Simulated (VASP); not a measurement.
# Pb in VASP: single point with PBE

Aim: the single point of Pb with PBE.

Everything below comes from runs of VASP 6.6.1. Logs are shortened: lines on timing, memory, paths and dates and some standing lists are left out, and cuts for length are marked.

### Step 1. The cell of the first run

The cell holds a sublattice, 2 atoms: a = 5.717 Å, b = 5.717 Å, c = 5.717 Å, α = 60.00°, β = 60.00°, γ = 60.00°.

### Step 2. Single point, PBE

INCAR

```
SYSTEM = Pb
PREC     = Accurate       ! precision mode
ENCUT    = 400            ! plane-wave cutoff, eV
EDIFF    = 1E-6           ! SCF threshold, eV
ISMEAR   = 0              ! smearing method
SIGMA    = 0.1            ! smearing width, eV
LREAL    = .FALSE.        ! projectors in reciprocal space
LASPH    = .TRUE.         ! aspherical terms in the spheres
NELM     = 120            ! most SCF steps
ALGO     = Normal         ! electronic algorithm
ISIF     = 2              ! what is computed and relaxed
LWAVE    = .FALSE.        ! write WAVECAR
LCHARG   = .TRUE.         ! write CHGCAR
GGA      = PE             ! functional
LELF     = .TRUE.         ! ELF
LVHAR    = .TRUE.       
NBANDS   = 21             ! bands
GGA_COMPAT= .FALSE.
```

KPOINTS

```
regular mesh
0
G
  6 6 6
  0 0 0
```

POSCAR

```
Pb
1.0
    0.0000000000      4.0425740000      4.0425740000
    4.0425740000      0.0000000000      4.0425740000
    4.0425740000      4.0425740000      0.0000000000
Pb
2
Direct
    0.7500000000      0.7500000000      0.7500000000
    0.2500000000      0.2500000000      0.2500000000
```

Potentials or basis: VASP PAW PBE potentials, release 64 (Pb_d).

On the command line:

```
$ cat potpaw_PBE.64/Pb_d/POTCAR > POTCAR
$ mpirun -np 1 vasp_std > vasp.out
```

OUTCAR:

```text
SYSTEM = Pb
   PREC = Accurate
   ENCUT = 400
   EDIFF = 1E-6
   ISMEAR = 0
   LREAL = .FALSE.
   LASPH = .TRUE.
   NELM = 120
   ISIF = 2
   GGA = PE

 ion  position               nearest neighbor table
   1  0.750  0.750  0.750-   2 4.04   2 4.04   2 4.04   2 4.04   2 4.04   2 4.04
   2  0.250  0.250  0.250-   1 4.04   1 4.04   1 4.04   1 4.04   1 4.04   1 4.04

  LATTYP: Found a face centered cubic cell.
 ALAT       =     8.0851480000

  Lattice vectors:

 A1 = (   0.0000000000,   4.0425740000,   4.0425740000)
 A2 = (   4.0425740000,   0.0000000000,   4.0425740000)
 A3 = (   4.0425740000,   4.0425740000,   0.0000000000)

Analysis of symmetry for initial positions (statically):
=====================================================================
 Subroutine PRICEL returns following result:

  LATTYP: Found a simple cubic cell.
 ALAT       =     4.0425740000

  Lattice vectors:

 A1 = (  -4.0425740000,   0.0000000000,   0.0000000000)
 A2 = (   0.0000000000,   0.0000000000,   4.0425740000)
 A3 = (   0.0000000000,   4.0425740000,   0.0000000000)

   2 primitive cells build up your supercell.

 Routine SETGRP: Setting up the symmetry group for a
 face centered cubic supercell.

 Subroutine GETGRP returns: Found 48 space group operations
 (whereof 48 operations were pure point group operations)
 out of a pool of 48 trial point group operations.

The static configuration has the point symmetry O_h .

Analysis of symmetry for dynamics (positions and initial velocities):
=====================================================================
 Subroutine PRICEL returns following result:

  LATTYP: Found a simple cubic cell.
 ALAT       =     4.0425740000

  Lattice vectors:

 A1 = (  -4.0425740000,   0.0000000000,   0.0000000000)
 A2 = (   0.0000000000,   0.0000000000,   4.0425740000)
 A3 = (   0.0000000000,   4.0425740000,   0.0000000000)

   2 primitive cells build up your supercell.

 Routine SETGRP: Setting up the symmetry group for a
 face centered cubic supercell.

 Subroutine GETGRP returns: Found 48 space group operations
 (whereof 48 operations were pure point group operations)
 out of a pool of 48 trial point group operations.

The dynamic configuration has the point symmetry O_h .

 Subroutine INISYM returns: Found 48 space group operations
 (whereof 48 operations are pure point group operations),
 and found     2 'primitive' translations

----------------------------------------------------------------------------------------

                                     Primitive cell

  volume of cell :      66.0654

  direct lattice vectors                    reciprocal lattice vectors
    -4.042574000  0.000000000  0.000000000    -0.247367148  0.000000000  0.000000000
     0.000000000  0.000000000  4.042574000     0.000000000  0.000000000  0.247367148
     0.000000000  4.042574000  0.000000000     0.000000000  0.247367148  0.000000000

  length of vectors
     4.042574000  4.042574000  4.042574000     0.247367148  0.247367148  0.247367148

  position of ions in fractional coordinates (direct lattice)
     0.500000000  0.500000000  0.500000000

  ion indices of the primitive-cell ions
   primitive index   ion index
                 1           1

----------------------------------------------------------------------------------------

 KPOINTS: regular mesh

Automatic generation of k-mesh.
 Grid dimensions read from file:
 generate k-points for:    6    6    6

 Generating k-lattice:

  Cartesian coordinates                     Fractional coordinates (reciprocal lattice)
    -0.020613929  0.020613929  0.020613929     0.166666667  0.000000000  0.000000000
     0.020613929 -0.020613929  0.020613929     0.000000000  0.166666667  0.000000000
     0.020613929  0.020613929 -0.020613929     0.000000000  0.000000000  0.166666667

  Length of vectors
     0.035704372  0.035704372  0.035704372

  Shift w.r.t. Gamma in fractional coordinates (k-lattice)
     0.000000000  0.000000000  0.000000000

 Subroutine IBZKPT returns following result:
 ===========================================

 Found     16 irreducible k-points:

 Following reciprocal coordinates:
            Coordinates               Weight
  0.000000  0.000000  0.000000      1.000000
  0.166667  0.000000  0.000000      8.000000
  0.333333  0.000000  0.000000      8.000000
  0.500000  0.000000  0.000000      4.000000
  0.166667  0.166667  0.000000      6.000000
  0.333333  0.166667  0.000000     24.000000
[... 8 lines left out ...]
 -0.333333  0.333333  0.166667     24.000000
 -0.333333  0.500000  0.166667     12.000000
   k-points           NKPTS =     16   k-points in BZ     NKDIM =     16   number of bands    NBANDS=     21
   number of dos      NEDOS =    301   number of ions     NIONS =      2
   total plane-waves  NPLWV =  64000
   dimension x,y,z NGX =    40 NGY =   40 NGZ =   40
   dimension x,y,z NGXF=    80 NGYF=   80 NGZF=   80
   ions per type =               2
   NGX,Y,Z   is equivalent  to a cutoff of  11.63, 11.63, 11.63 a.u.
   NGXF,Y,Z  is equivalent  to a cutoff of  23.26, 23.26, 23.26 a.u.
 SYSTEM =  Pb
   PREC   = accura    normal or accurate (medium, high low for compatibility)
   ISTART =      0    job   : 0-new  1-cont  2-samecut
   ICHARG =      2    charge: 1-file 2-atom 10-const
   ISPIN  =      1    spin polarized calculation?
   LNONCOLLINEAR =      F non collinear calculations
   LSORBIT =      F    spin-orbit coupling
   LASPH  =      T    aspherical Exc in radial PAW
   ENCUT  =  400.0 eV  29.40 Ry    5.42 a.u.   9.32  9.32  9.32*2*pi/ulx,y,z
   NELM   =    120;   NELMIN=  2; NELMDL= -5     # of ELM steps
   EDIFF  = 0.1E-05   stopping-criterion for ELM
   LREAL  =      F    real-space projection
   EDIFFG = 0.1E-04   stopping-criterion for IOM
   NSW    =      0    number of steps for IOM
   IBRION =     -1    ionic relax: 0-MD 1-quasi-New 2-CG
   NFREE  =      0    steps in history (QN), initial steepest desc. (CG)
   ISIF   =      2    stress and relaxation
   ISYM   =      2    0-nonsym 1-usesym 2-fastsym
   POTIM  = 0.5000    time-step for ionic-motion
   TEBEG  =    0.0;   TEEND  =   0.0 temperature during run
   PSTRESS=    0.0 pullay stress
   NELECT =      28.0000    total number of electrons
   NUPDOWN=      -1.0000    fix difference up-down
   EMIN   =  10.00;   EMAX   =-10.00  energy-range for DOS
   EFERMI =   0.00;   METHOD = LEGACY
   ISMEAR =     0;   SIGMA  =   0.10  broadening in eV -4-tet -1-fermi 0-gaus
   EFERMI_NEDOS =   21; number of points for ismear=-14 and -15
   IALGO  =     38    algorithm
   IMIX   =      4    mixing-type and parameters
     AMIX     =   0.40;   BMIX     =  1.00
     AMIX_MAG =   1.60;   BMIX_MAG =  1.00
  volume/ion in A,a.u.               =      66.07       445.83
  Fermi-wavevector in a.u.,A,eV,Ry     =   0.976022  1.844414 12.961163  0.952619
  Thomas-Fermi vector in A             =   2.106608
   LORBIT       =      0    0 simple, 1 ext, 2 COOP (PROOUT), +10 PAW based schemes
   GGA     = PE    functional components
   LHFCALC =     F    Hartree Fock is set to
   AEXX    =    0.0000 exact exchange contribution
   IVDW    =     0    specifies the selected vdW correction
   LEPSILON=     F    determine dielectric tensor
   LRPA    =     F    only Hartree local field effects (RPA)
 non-spin polarized calculation
 Gauss-broadening in eV      SIGMA  =   0.10
  energy-cutoff  :      400.00
  volume of cell :      132.13
 maximum number of plane-waves:      2424
 NGX is ok and might be reduce to    40
   NGX = 19   NGY = 19   NGZ = 19

 number of electron      27.9999985 magnetization

 Free energy of the ion-electron system (eV)
  ---------------------------------------------------
  ext. energy  EPLUGINS =         0.00000000
  ---------------------------------------------------
  free energy    TOTEN  =        -4.93067246 eV

  energy without entropy =       -4.91304797  energy(sigma->0) =       -4.92186022

 E-fermi :   1.0889     XC(G=0):  -6.8783

 val. band max:        1.0405698586   @ k =   0.3333   0.1667   0.0000
 cond. band min:       1.1026144019   @ k =   0.5000   0.1667   0.0000
 fundamental gap:      0.0620445433
 Fermi energy:         1.0889193651

 k-point     1 :       0.0000    0.0000    0.0000
  band No.  band energies     occupation
      1     -16.0110      2.00000
      2     -16.0110      2.00000
      3     -15.9792      2.00000
      4     -15.9792      2.00000
      5     -15.9792      2.00000
      6     -15.9450      2.00000
[... 13 lines left out ...]
     20       6.3661      0.00000
     21       6.3661      0.00000

 k-point     2 :       0.1667    0.0000    0.0000
  band No.  band energies     occupation
      1     -16.0048      2.00000
      2     -16.0048      2.00000
      3     -15.9768      2.00000
      4     -15.9767      2.00000
      5     -15.9767      2.00000
      6     -15.9472      2.00000
[... 13 lines left out ...]
     20       6.3466      0.00000
     21       6.6776      0.00000

 k-point     3 :       0.3333    0.0000    0.0000
  band No.  band energies     occupation
      1     -15.9875      2.00000
      2     -15.9875      2.00000
      3     -15.9704      2.00000
      4     -15.9701      2.00000
      5     -15.9701      2.00000
      6     -15.9533      2.00000
[... 13 lines left out ...]
     20       7.5720      0.00000
     21       7.5720      0.00000

 k-point     4 :       0.5000    0.0000    0.0000
  band No.  band energies     occupation
      1     -15.9639      2.00000
      2     -15.9639      2.00000
      3     -15.9639      2.00000
      4     -15.9639      2.00000
      5     -15.9618      2.00000
      6     -15.9618      2.00000
[... 13 lines left out ...]
     20       7.6696      0.00000
     21       8.9445      0.00000

 k-point     5 :       0.1667    0.1667    0.0000
  band No.  band energies     occupation
      1     -16.0105      2.00000
      2     -15.9960      2.00000
      3     -15.9797      2.00000
      4     -15.9743      2.00000
      5     -15.9743      2.00000
      6     -15.9491      2.00000
[... 13 lines left out ...]
     20       6.0094      0.00000
     21       7.1119      0.00000

 k-point     6 :       0.3333    0.1667    0.0000
  band No.  band energies     occupation
      1     -16.0038      2.00000
      2     -15.9786      2.00000
      3     -15.9776      2.00000
      4     -15.9685      2.00000
      5     -15.9685      2.00000
      6     -15.9544      2.00000
[... 13 lines left out ...]
     20       7.2240      0.00000
     21       7.8467      0.00000

 k-point     7 :       0.5000    0.1667    0.0000
  band No.  band energies     occupation
      1     -15.9865      2.00000
      2     -15.9715      2.00000
      3     -15.9708      2.00000
      4     -15.9618      2.00000
      5     -15.9616      2.00000
      6     -15.9610      2.00000
[... 13 lines left out ...]
     20       7.8022      0.00000
     21       8.8302      0.00000
[... 99 lines left out ...]
      1     -15.9868      2.00000
      2     -15.9860      2.00000
      3     -15.9716      2.00000
      4     -15.9661      2.00000
      5     -15.9659      2.00000
      6     -15.9563      2.00000
[... 13 lines left out ...]
     20       7.2112      0.00000
     21       8.2207      0.00000

 k-point    13 :       0.5000    0.5000    0.0000
  band No.  band energies     occupation
      1     -16.0088      2.00000
      2     -15.9812      2.00000
      3     -15.9790      2.00000
      4     -15.9615      2.00000
      5     -15.9615      2.00000
      6     -15.9599      2.00000
[... 13 lines left out ...]
     20       7.5418      0.00000
     21       8.9680      0.00000

 k-point    14 :       0.5000    0.3333    0.1667
  band No.  band energies     occupation
      1     -15.9992      2.00000
      2     -15.9758      2.00000
      3     -15.9682      2.00000
      4     -15.9652      2.00000
      5     -15.9621      2.00000
      6     -15.9605      2.00000
[... 13 lines left out ...]
     20       7.5312      0.00000
     21       8.3082      0.00000

 k-point    15 :      -0.3333    0.3333    0.1667
  band No.  band energies     occupation
      1     -15.9864      2.00000
      2     -15.9864      2.00000
      3     -15.9701      2.00000
      4     -15.9701      2.00000
      5     -15.9609      2.00000
      6     -15.9609      2.00000
[... 13 lines left out ...]
     20       6.5789      0.00000
     21       8.9882      0.00000

 k-point    16 :      -0.3333    0.5000    0.1667
  band No.  band energies     occupation
      1     -15.9984      2.00000
      2     -15.9836      2.00000
      3     -15.9763      2.00000
      4     -15.9664      2.00000
      5     -15.9611      2.00000
      6     -15.9604      2.00000
[... 13 lines left out ...]
     20       7.3573      0.00000
     21       8.3792      0.00000

------------------------ aborting loop because EDIFF is reached ----------------------------------------

  FORCE on cell =-STRESS in cart. coord.  units (eV):
  Direction    XX          YY          ZZ          XY          YZ          ZX
  --------------------------------------------------------------------------------------
  -------------------------------------------------------------------------------------
  Total       -4.0847920     -4.0847920     -4.0847920     -0.0000000     -0.0000000      0.0000000
  in kB      -49.5309427    -49.5309427    -49.5309427     -0.0000000     -0.0000000      0.0000000
  external PRESSURE =     -49.5309427 kB  Pullay stress =       0.0000000 kB

 VOLUME and BASIS-vectors are now :
 -----------------------------------------------------------------------------
  energy-cutoff  :      400.00
  volume of cell :      132.13
      direct lattice vectors                 reciprocal lattice vectors
     0.000000000  4.042574000  4.042574000    -0.123683574  0.123683574  0.123683574
     4.042574000  0.000000000  4.042574000     0.123683574 -0.123683574  0.123683574
     4.042574000  4.042574000  0.000000000     0.123683574  0.123683574 -0.123683574

 POSITION                                       TOTAL-FORCE (eV/Angst)
 -----------------------------------------------------------------------------------
      6.06386      6.06386      6.06386         0.000000      0.000000      0.000000
      2.02129      2.02129      2.02129        -0.000000      0.000000     -0.000000
 -----------------------------------------------------------------------------------
    total drift:                                0.000000     -0.000000      0.000000

  FREE ENERGIE OF THE ION-ELECTRON SYSTEM (eV)
  ---------------------------------------------------
  free  energy   TOTEN  =        -4.9306724639 eV

  energy  without entropy=       -4.9130479698  energy(sigma->0) =       -4.92186022
```

Wall time 15 s (1 thread of Intel Xeon 6975P-C (Granite Rapids), shared host); peak memory 0.23 GiB.

Results:

- Free energy: -4.9307 eV
- Pressure: -5.0 GPa
- Band gap on the k mesh: zero (bands 14 and 15 overlap by 1.24 eV)

Caveat: spin-orbit coupling is left out, which moves the levels of the heavy elements.
